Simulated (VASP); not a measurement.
Wanted: the native input for a VASP 6.6.1 run.

| Item | Value |
| --- | --- |
| Task | single point |
| Functional | r2SCAN |
| Potentials or basis | VASP PAW PBE potentials, release 64 (B, N) |
| Cutoff | 660 eV |
| k mesh | 12 × 12 × 4 |
| Occupations | gaussian, width 0.01 eV |
| Spin | no spin polarisation |
| Dipole correction | no |
| Further INCAR settings | ALGO = Normal; EDIFF = 1e-06; NBANDS = 16 |

The system is BN.

```
B N
1.0
     2.49824    0.00000    0.00000
    -1.24912    2.16354    0.00000
     0.00000    0.00000    6.63570
B N
2 2
Direct
  0.33333 0.66667 0.25000
  0.66667 0.33333 0.75000
  0.33333 0.66667 0.75000
  0.66667 0.33333 0.25000
```

One way to write it, as run:

POSCAR

```
BN
1.0
    2.4982400000      0.0000000000      0.0000000000
   -1.2491200000      2.1635400000      0.0000000000
    0.0000000000      0.0000000000      6.6357000000
B N
2 2
Direct
    0.3333333333      0.6666666667      0.2500000000
    0.6666666667      0.3333333333      0.7500000000
    0.3333333333      0.6666666667      0.7500000000
    0.6666666667      0.3333333333      0.2500000000
```

INCAR.step1

```
PREC = Accurate
ENCUT = 660
ISMEAR = 0
SIGMA = 0.01
LREAL = False
LASPH = True
NELM = 120
NBANDS = 16
GGA = PE
ALGO = Normal
EDIFF = 1E-5
LWAVE = True
LCHARG = False
GGA_COMPAT = False
```

INCAR.step2

```
PREC = Accurate
ENCUT = 660
EDIFF = 1E-6
ISMEAR = 0
SIGMA = 0.01
LREAL = False
LASPH = True
NELM = 120
ALGO = Normal
ISIF = 2
LWAVE = False
LCHARG = False
METAGGA = R2SCAN
LMIXTAU = True
NBANDS = 16
ISTART = 1
GGA_COMPAT = False
```

KPOINTS

```
Automatic mesh
0
Gamma
  12 12 4
```

Potentials or basis: VASP PAW PBE potentials, release 64 (B, N).

The run is started by

```console
$ cat potpaw_PBE.64/B/POTCAR potpaw_PBE.64/N/POTCAR > POTCAR
$ cp INCAR.step1 INCAR
$ mpirun -np 1 vasp_std > vasp.out
$ cp INCAR.step2 INCAR
$ mpirun -np 1 vasp_std > vasp.out
```

It gave:

- Pressure: 1.6 GPa
- Band gap on the k mesh: 4.89 eV (least direct gap 5.32 eV)

Caveat: the PAW data sets were made with another functional, which shifts forces and pressure a little.

Run time: 2.6 min on 1 thread of Intel Xeon 8481C (shared host), peak memory 0.19 GiB.
